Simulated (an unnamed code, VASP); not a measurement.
**Two plane-wave programs on Cu2O**

The input INCAR:

```
  ALGO = Normal
  EDIFF = 1E-6
  ENCUT = 600
  GGA = PE
  GGA_COMPAT = False
  ISIF = 2
  ISMEAR = 0
  LASPH = True
  LCHARG = True
  LELF = True
  LREAL = False
  LVHAR = True
  LWAVE = False
  NBANDS = 37
  NELM = 120
  PREC = Accurate
  SIGMA = 0.02
```

KPOINTS

```
k-points
0
Gamma
  12 12 12
```

File POSCAR:

```
Cu2O
1.0
    4.4234493756      0.0000000000      0.0000000000
    0.0000000000      4.4234493756      0.0000000000
    0.0000000000      0.0000000000      4.4234493756
Cu O
4 2
Direct
    0.2500000000      0.2500000000      0.2500000000
    0.2500000000      0.7500000000      0.7500000000
    0.7500000000      0.7500000000      0.2500000000
    0.7500000000      0.2500000000      0.7500000000
    0.0000000000      0.0000000000      0.0000000000
    0.5000000000      0.5000000000      0.5000000000
```

Input for the unnamed code:

```yaml
crystal:
  lattice:
    - [4.4234493756, 0.0, 0.0]
    - [0.0, 4.4234493756, 0.0]
    - [0.0, 0.0, 4.4234493756]
  atoms:
    - { symbol: Cu, position: [0.25, 0.25, 0.25] }
    - { symbol: Cu, position: [0.25, 0.75, 0.75] }
    - { symbol: Cu, position: [0.75, 0.75, 0.25] }
    - { symbol: Cu, position: [0.75, 0.25, 0.75] }
    - { symbol: O, position: [0.0, 0.0, 0.0] }
    - { symbol: O, position: [0.5, 0.5, 0.5] }
basis:
  ecutwfc: 420
kpoints:
  mp_grid: { grid: [12, 12, 12] }
hamiltonian:
  xc: pbe
  pseudopotentials: { kind: paw }
scf:
  occupations: { method: gaussian, width: 0.02 }
output:
  forces: true
  stress: true
  eigenvalues: true
```

Alike in both runs: task single point; functional PBE; k mesh 12 × 12 × 12; occupations gaussian, width 0.02 eV; no spin polarisation.

|  | VASP | unnamed code |
| --- | --- | --- |
| version | VASP 6.6.1 | unnamed code |
| potentials or method | VASP PAW PBE potentials, release 64 (Cu, O) | scalar-relativistic, plane waves, PAW |
| plane-wave cutoff (eV) | 600 | 420 |
| valence electrons in the cell | 56 | 88 |

```csv
,VASP,unnamed code,unnamed code less VASP
gap on the k mesh at the Fermi level (eV),0.31,0.31,-0.004
least direct gap on the mesh (eV),0.31,0.31,-0.004
pressure (GPa),-7.4,-7.9,-0.45
```

With one functional, cell and mesh, what is left measures potentials, basis and numerics. VASP's potentials hold 56 valence electrons a cell and the unnamed code's 88, so a difference there can come from the potentials and not from the codes.

Time and hardware:

|  | unnamed code | VASP |
| --- | --- | --- |
| wall time | 10 s | not given |
| run on | 2 threads | 1 core |
| processor | Intel Xeon at 2.7 GHz | virtual AMD Turin |
| launch command | `dft run input.yaml --threads 2 --pin off --max-ram 5120MiB --backend cpu --events-out ev --progress --plain --runs-dir out` | `mpirun -np 1 vasp_std > vasp.out` |

Each run was timed once on a shared host, so it is rough. A run may also have computed things that aren't shown. The unnamed code was a development build.
